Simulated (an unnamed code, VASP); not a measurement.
## Ag in VASP and in the unnamed code

File POSCAR:

```
Ag
1.0
   -1.5379047365      1.5379047365      1.8454856838
    1.5379047365     -1.5379047365      1.8454856838
    1.5379047365      1.5379047365     -1.8454856838
Ag
1
Direct
    0.0000000000      0.0000000000      0.0000000000
```

The input INCAR.step1:

```
PREC     = Accurate       # precision mode
ENCUT    = 520            # plane-wave cutoff, eV
ISMEAR   = 0              # smearing method
SIGMA    = 0.15           # smearing width, eV
LREAL    = F              # projectors in reciprocal space
LASPH    = T              # aspherical terms in the spheres
NELM     = 100            # most SCF steps
NBANDS   = 12             # bands
GGA      = PE             # functional
ALGO     = Normal         # electronic algorithm
EDIFF    = 1E-4           # SCF threshold, eV
LWAVE    = T              # write WAVECAR
LCHARG   = F              # write CHGCAR
```

INCAR.step2

```
PREC     = Accurate       # precision mode
ENCUT    = 520            # plane-wave cutoff, eV
EDIFF    = 1E-6           # SCF threshold, eV
ISMEAR   = 0              # smearing method
SIGMA    = 0.15           # smearing width, eV
LREAL    = F              # projectors in reciprocal space
LASPH    = T              # aspherical terms in the spheres
NELM     = 100            # most SCF steps
ALGO     = Normal         # electronic algorithm
ISIF     = 2              # what is computed and relaxed
LWAVE    = F              # write WAVECAR
LCHARG   = F              # write CHGCAR
METAGGA  = R2SCAN         # meta-GGA
LMIXTAU  = T            
NBANDS   = 12             # bands
ISTART   = 1
```

Contents of KPOINTS:

```
Automatic mesh
0
Gamma
  28 28 28
```

Input for the unnamed code:

```yaml
crystal:
  lattice:
    - [-1.5379047365, 1.5379047365, 1.8454856838]
    - [1.5379047365, -1.5379047365, 1.8454856838]
    - [1.5379047365, 1.5379047365, -1.8454856838]
  atoms:
    - { symbol: Ag, position: [0.0, 0.0, 0.0] }
basis:
  ecutwfc: 500
kpoints:
  mp_grid: { grid: [28, 28, 28] }
hamiltonian:
  xc: r2scan
scf:
  occupations: { method: gaussian, width: 0.15 }
output:
  forces: true
  stress: true
  eigenvalues: true
```

Alike in both runs: task single point; functional r2SCAN; k mesh 28 × 28 × 28; occupations gaussian, width 0.15 eV; no spin polarisation.

|  | VASP | unnamed code |
| --- | --- | --- |
| version | VASP 6.6.1 | unnamed code |
| potentials or method | VASP PAW PBE potentials, release 64 (Ag) | scalar-relativistic, plane waves, PAW |
| plane-wave cutoff (eV) | 520 | 500 |
| valence electrons in the cell | 11 | 19 |

|  | VASP | unnamed code | unnamed code less VASP |
| --- | --- | --- | --- |
| gap on the k mesh at the Fermi level (eV) | none | none | - |
| pressure (GPa) | -0.4 | -0.6 | -0.13 |
| traceless stress, the component that is largest in VASP (GPa) | 1.43 | 1.39 | -0.032 |

VASP's potentials were made for PBE, not for r2SCAN. A gap of «none» marks a metal or a gap that the smearing closes. VASP's potentials hold 11 valence electrons a cell and the unnamed code's 19, so a difference there can come from the potentials and not from the codes.

How long it took:

- unnamed code: 92 s of wall time on 1 thread of an Intel Xeon at 2.5 GHz (Skylake/Cascade Lake), started by `dft run input.yaml --threads 1 --pin off --max-ram 2560MiB --backend cpu --events-out ev --progress --plain --runs-dir out`.

Each run was timed once on a shared host, so it is rough. A time includes anything else that the run computed. The unnamed code was a development build.
